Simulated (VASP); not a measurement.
# W8S15 (a cell with a defect) in VASP: a series of runs

W8S15 (a cell with a defect) is run at these levels: PBEsol, LDA; tasks: relaxation of the atoms, single point.

Everything below comes from runs of VASP 6.6.1. Logs are shortened: lines on timing, memory, paths and dates and some standing lists are left out, and cuts for length are marked.

## (1) The cell of the first run

The cell holds a defect, 23 atoms: a = 6.306 Å, b = 6.306 Å, c = 12.323 Å, α = 90.00°, β = 90.00°, γ = 120.00°.

## (2) Relaxation of the atoms, PBEsol, collinear spin (atoms moved at random)

Contents of INCAR:

```
PREC = Accurate ; ENCUT = 350
EDIFF = 1E-5 ; ISMEAR = 0
SIGMA = 0.03 ; LREAL = Auto
LASPH = True ; NELM = 120
ALGO = Normal ; ISIF = 2
LWAVE = False ; LCHARG = False
ISPIN = 2 ; MAGMOM = 0 0 0 0 1 1 1 0 0 0 0 0 0 0 0 0 0 0 0 0 0 0 0
LORBIT = 11 ; NUPDOWN = 3
LMAXMIX = 4 ; GGA = PS
IBRION = 2 ; NSW = 60
EDIFFG = -0.03 ; NELECT = 203.0
ISYM = 0 ; KPAR = 4
```

Contents of KPOINTS:

```
Automatic mesh
0
Gamma
  3 3 2
```

Contents of POSCAR:

```
W8S15
1.0
    6.3064000000      0.0000000000      0.0000000000
   -3.1532000000      5.4615026064      0.0000000000
    0.0000000000      0.0000000000     12.3230000000
W S
8 15
Direct
    0.1739680000      0.3382660000      0.2537010000
    0.1650400000      0.8328900000      0.2507860000
    0.6625940000      0.3254040000      0.2505800000
    0.6648800000      0.8320310000      0.2458820000
    0.3260850000      0.1649300000      0.7468340000
    0.3358740000      0.6701100000      0.7510660000
    0.8422530000      0.1751390000      0.7534410000
    0.8221030000      0.6583370000      0.7509120000
    0.1626640000      0.8346920000      0.6252120000
    0.6659480000      0.3262050000      0.6224680000
    0.6678760000      0.8349800000      0.6226010000
    0.3308350000      0.1545790000      0.1222790000
    0.3232440000      0.6609930000      0.1237070000
    0.8392000000      0.1739420000      0.1197810000
    0.8407850000      0.6716840000      0.1206990000
    0.1671980000      0.3330270000      0.8790730000
    0.1638730000      0.8383230000      0.8764590000
    0.6662740000      0.3331410000      0.8777070000
    0.6683440000      0.8324130000      0.8773910000
    0.3327610000      0.1659960000      0.3775670000
    0.3361530000      0.6722560000      0.3802060000
    0.8271250000      0.1748010000      0.3803310000
    0.8259900000      0.6578440000      0.3820620000
```

Potentials or basis: VASP PAW PBE potentials, release 64 (W_sv, S).

Run with:

```console
$ cat potpaw_PBE.64/W_sv/POTCAR potpaw_PBE.64/S/POTCAR > POTCAR
$ mpirun -np 4 vasp_std > vasp.out
```

OUTCAR:

```text
PREC = Accurate
   ENCUT = 350
   EDIFF = 1E-5
   ISMEAR = 0
   LREAL = Auto
   LASPH = True
   NELM = 120
   ISIF = 2
   ISPIN = 2
   LORBIT = 11
   NUPDOWN = 3
   GGA = PS
   IBRION = 2
   NSW = 60
   EDIFFG = -0.03
   NELECT = 203.0
   ISYM = 0

 ion  position               nearest neighbor table
   1  0.174  0.338  0.254-  20 2.37  13 2.38  21 2.40  22 2.46  14 2.46  12 2.47   4 3.11   3 3.12
                             2 3.15   2 3.16   3 3.19   4 3.20
   2  0.165  0.833  0.251-  12 2.37  13 2.39  15 2.39  20 2.40  21 2.41  23 2.46   3 3.12   1 3.15
                             4 3.15   4 3.16   1 3.16   3 3.18
   3  0.663  0.325  0.251-  22 2.35  20 2.39  12 2.40  14 2.41  23 2.43  15 2.48   4 3.12   2 3.12
                             1 3.12   2 3.18   1 3.19   4 3.19
   4  0.665  0.832  0.246-  13 2.40  15 2.40  14 2.43  21 2.44  23 2.48  22 2.50   1 3.11   3 3.12
                             2 3.15   2 3.16   3 3.19   1 3.20
   5  0.326  0.165  0.747-   9 2.35  17 2.39  10 2.41  16 2.42  18 2.46   7 3.09   8 3.12   6 3.15
                             6 3.16   8 3.19   7 3.22
   6  0.336  0.670  0.751-  19 2.39  11 2.41   9 2.41  17 2.42  16 2.42   8 3.10   7 3.12   5 3.15
                             5 3.16   7 3.19   8 3.20
   7  0.842  0.175  0.753-  16 2.36  18 2.38  10 2.41  19 2.42  11 2.46   5 3.09   8 3.11   6 3.12
                             6 3.19   8 3.20   5 3.22
   8  0.822  0.658  0.751-  18 2.37  19 2.37  11 2.40  10 2.41   9 2.42  17 2.43   6 3.10   7 3.11
                             5 3.12   5 3.19   7 3.20   6 3.20
   9  0.163  0.835  0.625-   5 2.35   6 2.41   8 2.42
  10  0.666  0.326  0.622-   5 2.41   8 2.41   7 2.41
  11  0.668  0.835  0.623-   8 2.40   6 2.41   7 2.46
  12  0.331  0.155  0.122-   2 2.37   3 2.40   1 2.47
  13  0.323  0.661  0.124-   1 2.38   2 2.39   4 2.40
  14  0.839  0.174  0.120-   3 2.41   4 2.43   1 2.46
  15  0.841  0.672  0.121-   2 2.39   4 2.40   3 2.48
  16  0.167  0.333  0.879-   7 2.36   5 2.42   6 2.42
  17  0.164  0.838  0.876-   5 2.39   6 2.42   8 2.43
  18  0.666  0.333  0.878-   8 2.37   7 2.38   5 2.46
  19  0.668  0.832  0.877-   8 2.37   6 2.39   7 2.42
  20  0.333  0.166  0.378-   1 2.37   3 2.39   2 2.40
  21  0.336  0.672  0.380-   1 2.40   2 2.41   4 2.44
  22  0.827  0.175  0.380-   3 2.35   1 2.46   4 2.50
  23  0.826  0.658  0.382-   3 2.43   2 2.46   4 2.48

IMPORTANT INFORMATION: All symmetrisations will be switched off!
NOSYMM: (Re-)initialisation of all symmetry stuff for point group C_1.

----------------------------------------------------------------------------------------

                                     Primitive cell

  volume of cell :     424.4339

  direct lattice vectors                    reciprocal lattice vectors
     6.306400000  0.000000000  0.000000000     0.158569073  0.091549897  0.000000000
    -3.153200000  5.461502606  0.000000000     0.000000000  0.183099794  0.000000000
     0.000000000  0.000000000 12.323000000     0.000000000  0.000000000  0.081149071

  length of vectors
     6.306400000  6.306400000 12.323000000     0.183099794  0.183099794  0.081149071

  position of ions in fractional coordinates (direct lattice)
     0.173968000  0.338266000  0.253701000
     0.165040000  0.832890000  0.250786000
     0.662594000  0.325404000  0.250580000
     0.664880000  0.832031000  0.245882000
     0.326085000  0.164930000  0.746834000
     0.335874000  0.670110000  0.751066000
[... 15 lines left out ...]
     0.827125000  0.174801000  0.380331000
     0.825990000  0.657844000  0.382062000

  ion indices of the primitive-cell ions
   primitive index   ion index
                 1           1
                 2           2
                 3           3
                 4           4
                 5           5
                 6           6
[... 15 lines left out ...]
                22          22
                23          23

----------------------------------------------------------------------------------------

 KPOINTS: Automatic mesh

Automatic generation of k-mesh.
 Grid dimensions read from file:
 generate k-points for:    3    3    2

 Generating k-lattice:

  Cartesian coordinates                     Fractional coordinates (reciprocal lattice)
     0.052856358  0.030516632  0.000000000     0.333333333  0.000000000  0.000000000
     0.000000000  0.061033265  0.000000000     0.000000000  0.333333333  0.000000000
     0.000000000  0.000000000  0.040574535     0.000000000  0.000000000  0.500000000
[... 46 lines left out ...]
   IBRION =      2    ionic relax: 0-MD 1-quasi-New 2-CG
   NFREE  =      1    steps in history (QN), initial steepest desc. (CG)
   ISIF   =      2    stress and relaxation
   ISYM   =      0    0-nonsym 1-usesym 2-fastsym
   POTIM  = 0.5000    time-step for ionic-motion
   TEBEG  =    0.0;   TEEND  =   0.0 temperature during run
   PSTRESS=    0.0 pullay stress
   NELECT =     203.0000    total number of electrons
   NUPDOWN=       3.0000    fix difference up-down
   EMIN   =  10.00;   EMAX   =-10.00  energy-range for DOS
   EFERMI =   0.00;   METHOD = LEGACY
   ISMEAR =     0;   SIGMA  =   0.03  broadening in eV -4-tet -1-fermi 0-gaus
   EFERMI_NEDOS =   21; number of points for ismear=-14 and -15
   IALGO  =     38    algorithm
   IMIX   =      4    mixing-type and parameters
     AMIX     =   0.40;   BMIX     =  1.00
     AMIX_MAG =   1.60;   BMIX_MAG =  1.00
  volume/ion in A,a.u.               =      18.45       124.53
  Fermi-wavevector in a.u.,A,eV,Ry     =   1.280276  2.419370 22.301386  1.639106
  Thomas-Fermi vector in A             =   2.412713
   LORBIT       =     11    0 simple, 1 ext, 2 COOP (PROOUT), +10 PAW based schemes
   GGA     = PS    functional components
   LHFCALC =     F    Hartree Fock is set to
   AEXX    =    0.0000 exact exchange contribution
   IVDW    =     0    specifies the selected vdW correction
   LEPSILON=     F    determine dielectric tensor
   LRPA    =     F    only Hartree local field effects (RPA)
 conjugate gradient relaxation of ions
 spin polarized calculation
 Gauss-broadening in eV      SIGMA  =   0.03
  energy-cutoff  :      350.00
  volume of cell :      424.43
 maximum number of plane-waves:      6374
 NGX is ok and might be reduce to    40
   NGX = 19   NGY = 19   NGZ = 37

--------------------------------------- Ionic step        1  -------------------------------------------

 number of electron     203.0000003 magnetization       3.0000000

 Free energy of the ion-electron system (eV)
  ---------------------------------------------------
  ext. energy  EPLUGINS =         0.00000000
  ---------------------------------------------------
  free energy    TOTEN  =      -185.18323422 eV

  energy without entropy =     -185.17888984  energy(sigma->0) =     -185.18106203

------------------------ aborting loop because EDIFF is reached ----------------------------------------

  FORCE on cell =-STRESS in cart. coord.  units (eV):
  Direction    XX          YY          ZZ          XY          YZ          ZX
  --------------------------------------------------------------------------------------
  -------------------------------------------------------------------------------------
  Total        3.7585189      4.0514162      7.1459333     -0.6444449     -0.5764556      1.5996321
  in kB       14.1878702     15.2935160     26.9748747     -2.4326873     -2.1760373      6.0383819
  external PRESSURE =      18.8187536 kB  Pullay stress =       0.0000000 kB
[... 152 lines left out ...]
  FREE ENERGIE OF THE ION-ELECTRON SYSTEM (eV)
  ---------------------------------------------------
  free  energy   TOTEN  =      -185.5315391819 eV

  energy  without entropy=     -185.5257960230  energy(sigma->0) =     -185.52866760

[... ionic steps 4 to 11 ...]

--------------------------------------- Ionic step       12  -------------------------------------------

 number of electron     203.0000012 magnetization       3.0000000

------------------------ aborting loop because EDIFF is reached ----------------------------------------
[... 109 lines left out ...]
--------------------------------------- Ionic step       14  -------------------------------------------

 number of electron     203.0000013 magnetization       3.0000000

 Free energy of the ion-electron system (eV)
  ---------------------------------------------------
  ext. energy  EPLUGINS =         0.00000000
  ---------------------------------------------------
  free energy    TOTEN  =      -185.61697489 eV

  energy without entropy =     -185.61219312  energy(sigma->0) =     -185.61458400

 E-fermi :   6.7294     XC(G=0): -10.9323

 val. band max:        7.9642223409   @ k =  -0.3333   0.3333   0.5000
 cond. band min:       6.7409649319   @ k =   0.3333   0.3333   0.0000
 fundamental gap:     -1.2232574090
 Fermi energy:         7.9759740847

 spin component 1

 k-point     1 :       0.0000    0.0000    0.0000
  band No.  band energies     occupation
      1     -67.7750      1.00000
      2     -67.7592      1.00000
      3     -67.7584      1.00000
      4     -67.7260      1.00000
      5     -67.3225      1.00000
      6     -67.1157      1.00000
[... 1149 lines left out ...]
    112       8.9714      0.00000
    113       9.0210      0.00000
 Fermi energy:         6.7293615279

 spin component 2

 k-point     1 :       0.0000    0.0000    0.0000
  band No.  band energies     occupation
      1     -67.7543      1.00000
      2     -67.7390      1.00000
      3     -67.7381      1.00000
      4     -67.6814      1.00000
      5     -67.3217      1.00000
      6     -66.8740      1.00000
[... 1149 lines left out ...]
    112       9.0227      0.00000
    113       9.0649      0.00000
 [bands above 113 left out]

------------------------ aborting loop because EDIFF is reached ----------------------------------------

  FORCE on cell =-STRESS in cart. coord.  units (eV):
  Direction    XX          YY          ZZ          XY          YZ          ZX
  --------------------------------------------------------------------------------------
  -------------------------------------------------------------------------------------
  Total        7.2365688      7.2884209     12.7732338      0.0006589      0.0103933     -0.0087732
  in kB       27.3170106     27.5127448     48.2171279      0.0024873      0.0392332     -0.0331175
  external PRESSURE =      34.3489611 kB  Pullay stress =       0.0000000 kB
[... 38 lines left out ...]
  FREE ENERGIE OF THE ION-ELECTRON SYSTEM (eV)
  ---------------------------------------------------
  free  energy   TOTEN  =      -185.6169748852 eV

  energy  without entropy=     -185.6121931194  energy(sigma->0) =     -185.61458400

 reached required accuracy - stopping structural energy minimisation

 total charge

# of ion       s       p       d       tot
------------------------------------------
    1        2.325   6.336   3.447  12.108
    2        2.328   6.338   3.441  12.106
    3        2.328   6.338   3.441  12.106
    4        2.328   6.337   3.440  12.105
    5        2.317   6.299   3.444  12.060
    6        2.317   6.299   3.444  12.060
[... 15 lines left out ...]
   22        1.355   2.356   0.000   3.710
   23        1.355   2.352   0.000   3.708
--------------------------------------------------
tot         38.860  85.958  27.524 152.342

 magnetization (x)

# of ion       s       p       d       tot
------------------------------------------
    1        0.002   0.001   0.092   0.095
    2        0.003   0.000   0.040   0.044
    3        0.003   0.000   0.040   0.044
    4        0.003   0.000   0.040   0.044
    5        0.014   0.022   0.502   0.538
    6        0.014   0.022   0.504   0.540
[... 15 lines left out ...]
   22        0.001   0.004   0.000   0.005
   23        0.001   0.002   0.000   0.003
--------------------------------------------------
tot          0.072   0.267   1.719   2.058
```

It took 43 min on 4 MPI ranks of Intel Xeon Platinum 8259CL at 2.50GHz (Skylake/Cascade Lake), shared host; peak memory 0.71 GiB.

Results:

```yaml
Free_energy: -185.6170 eV
Energy_gained_by_relaxing: 18.9 meV/atom
Ionic_steps: 14
Largest_force_after_relaxing: 0.019 eV/Å
Net_moment: 3.00 μB per cell
Site_moments: W +0.10, +0.04, +0.54, +0.00 (each value once); S +0.03, +0.01, +0.02, +0.00 (each value once) μB
Valence_electrons_inside_the_program's_atomic_spheres: W 12.11, 12.06, 12.08 (each value once); S 3.71, 3.72 (each value once)
```

Forces in eV/Å, atoms in the order of the input:
```
W   -0.007 -0.004 -0.002
W    0.001  0.004 -0.010
W    0.006  0.011 -0.009
W   -0.003 -0.002 -0.006
W   -0.002  0.000  0.010
W    0.009 -0.004  0.010
W   -0.014  0.012 -0.003
W    0.004 -0.002  0.016
S    0.002  0.002  0.003
S    0.003 -0.001 -0.007
S   -0.005 -0.002 -0.001
S   -0.006 -0.001  0.004
S   -0.006 -0.001  0.009
S    0.008 -0.003 -0.004
S    0.008 -0.001  0.001
S    0.005 -0.001  0.002
S    0.000 -0.001 -0.007
S    0.006  0.003  0.006
S   -0.004 -0.008  0.001
S    0.005  0.009  0.006
S    0.001  0.002  0.001
S   -0.004 -0.007 -0.010
S   -0.006 -0.004 -0.010
```

The path:
```
step  energy change (eV)  largest force (eV/Å)  pressure (GPa)
   1              0.0000                1.4084            1.88
   2             -0.3335                0.7109            2.97
   3             -0.3483                0.4652            2.70
   4             -0.4068                0.2661            3.26
   5             -0.4096                0.3190            3.41
   6             -0.4235                0.1934            3.59
   7             -0.4236                0.2057            3.61
   8             -0.4300                0.1167            3.52
   9             -0.4303                0.1247            3.51
  10             -0.4331                0.0722            3.43
  11             -0.4331                0.0697            3.43
  12             -0.4335                0.0434            3.43
  13             -0.4335                0.0318            3.43
  14             -0.4337                0.0190            3.43
```

Final structure:
```
W S
1.0
     6.30640    0.00000    0.00000
    -3.15320    5.46150    0.00000
     0.00000    0.00000   12.32300
W S
8 15
Direct
  0.16589 0.33291 0.25017
  0.16329 0.83145 0.25055
  0.66675 0.33519 0.25065
  0.66713 0.83182 0.25063
  0.33292 0.16576 0.75154
  0.33319 0.66876 0.75159
  0.83073 0.16563 0.75161
  0.83231 0.66686 0.75084
  0.16576 0.83349 0.62345
  0.66548 0.33304 0.62364
  0.66557 0.83354 0.62349
  0.33281 0.16570 0.12352
  0.33306 0.66700 0.12350
  0.83164 0.16602 0.12361
  0.83222 0.66612 0.12303
  0.16574 0.33362 0.87438
  0.16662 0.83404 0.87800
  0.66497 0.33224 0.87783
  0.66521 0.83405 0.87798
  0.33232 0.16564 0.37735
  0.33273 0.66661 0.37737
  0.83221 0.16625 0.37746
  0.83252 0.66623 0.37855
```

Caveat: the k points lie up to 0.38 Å⁻¹ apart; the cell differs from its parent crystal (atoms moved at random); the cell is charged against a uniform background, so pressure and absolute levels hang on convention; the PAW data sets were made with another functional, which shifts forces and pressure a little; spin-orbit coupling is left out, which moves the levels of the heavy elements; the total moment is fixed, so each spin has its own Fermi level.

[end of part 1 of 2]
